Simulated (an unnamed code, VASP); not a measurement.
## One calculation of NaI, two programs

```
Na I
1.0
     0.00000    3.25486    3.25486
     3.25486    0.00000    3.25486
     3.25486    3.25486    0.00000
Na I
1 1
Direct
  0.00000 0.00000 0.00000
  0.50000 0.50000 0.50000
```

Alike in both runs: task relaxation of the atoms; functional r2SCAN; k mesh 8 × 8 × 8; occupations fermi-dirac, width 0.02 eV; no spin polarisation.

|  | VASP | unnamed code |
| --- | --- | --- |
| version | VASP 6.6.1 | unnamed code |
| potentials or method | VASP PAW PBE potentials, release 64 (Na_pv, I) | PAW plane waves |
| plane-wave cutoff (eV) | 520 | 500 |
| valence electrons in the cell | 14 | 26 |

The unnamed code gave:

- gap on the k mesh at the Fermi level, each at its own relaxed structure (eV): 4.38

What did VASP give for the same quantities?

gap on the k mesh at the Fermi level, each at its own relaxed structure (eV): 4.39.

VASP's potentials were made for PBE, not for r2SCAN. VASP's potentials hold 14 valence electrons a cell and the unnamed code's 26, so a difference there can come from the potentials and not from the codes. The unnamed code's warnings: stress scf threshold loose.

Neither program's run includes spin-orbit coupling. Noted on VASP's run: the relaxation stopped at its first step, so nothing moved.

How long it took:

- unnamed code: 8 s of wall time on 2 threads of an Arm Neoverse V1, started by `dft run input.yaml --threads 2 --pin off --max-ram 5632MiB --backend cpu --events-out ev --progress --plain --runs-dir out`.

Each run was timed once on a shared host, so it is rough. The unnamed code's time covers its whole relaxation. The unnamed code was a development build. These times show the scale of the cost.
